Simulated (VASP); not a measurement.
# Hf2O3 (fluorite cell with oxygen removed): single point with PBE

Crystal: Hf2O3 (fluorite cell with oxygen removed).

```
Hf O
1.0
     5.21085    0.00871    0.00872
     0.00871    5.05639    0.11404
     0.00872    0.11404    5.05644
Hf O
4 6
Direct
  0.00386 0.02535 0.03087
  0.00384 0.52539 0.53080
  0.48621 0.02546 0.53092
  0.48132 0.52701 0.03251
  0.29262 0.27137 0.77688
  0.28866 0.77366 0.27912
  0.65797 0.20314 0.20539
  0.81613 0.20489 0.71035
  0.81054 0.71040 0.21590
  0.65794 0.69992 0.70863
```

- Program: VASP 6.6.1
- Task: single point
- Functional: PBE
- Potentials or basis: VASP PAW PBE potentials, release 64 (Hf_pv, O)
- Cutoff: 520 eV
- k mesh: 6 × 6 × 6
- Occupations: gaussian, width 0.05 eV
- Spin: no spin polarisation
- Dipole correction: no
- Further INCAR settings: ALGO = Normal; EDIFF = 1e-06; NBANDS = 49

```yaml
Pressure: -2.3 GPa
Largest_force: 0.116 eV/Å
Band_gap_on_the_k_mesh: 0.64 eV
```

Forces on the atoms (eV/Å):
```
Hf  -0.114 -0.019 -0.016
Hf  -0.113 -0.015 -0.018
Hf   0.113 -0.019 -0.017
Hf   0.112 -0.017 -0.019
O    0.003  0.007  0.006
O    0.002  0.006  0.006
O   -0.035  0.021  0.021
O    0.032  0.007  0.009
O    0.036  0.009  0.007
O   -0.036  0.022  0.021
```

Stress tensor (GPa, compression positive):
```
-2.35 -0.01 -0.01
-0.01 -2.31  0.36
-0.01  0.36 -2.31
```

Levels at points of the mesh, in eV from the valence-band top:
```
           k point  band 36  band 37  band 38  band 39  band 40  band 41
(0.00, 0.00, 0.00)    -3.25    -1.97    -0.75     0.99     1.08     2.38
(0.50, 0.00, 0.00)    -3.20    -1.08    -1.03     0.68     1.09     2.23
(0.00, 0.50, 0.00)    -3.56    -0.71    -0.67     1.17     1.22     1.89
(0.00, 0.00, 0.50)    -3.56    -0.71    -0.67     1.18     1.22     1.89
(0.50, 0.50, 0.00)    -3.67    -0.58    -0.53     0.84     0.91     1.77
(0.50, 0.00, 0.50)    -3.67    -0.58    -0.53     0.84     0.90     1.77
(0.00, 0.50, 0.50)    -3.69    -1.07     0.00     0.98     1.04     1.27
(0.50, 0.50, 0.50)    -3.76    -0.57    -0.36     1.18     1.65     1.70
```

Wall time 8.2 min on 1 thread of Intel(R) Xeon(R) 6975P-C (Granite Rapids), with other jobs on the host, peak memory 0.61 GiB.

Caveat: spin-orbit coupling is left out, which moves the levels of the heavy elements. A k mesh can miss the band edges.
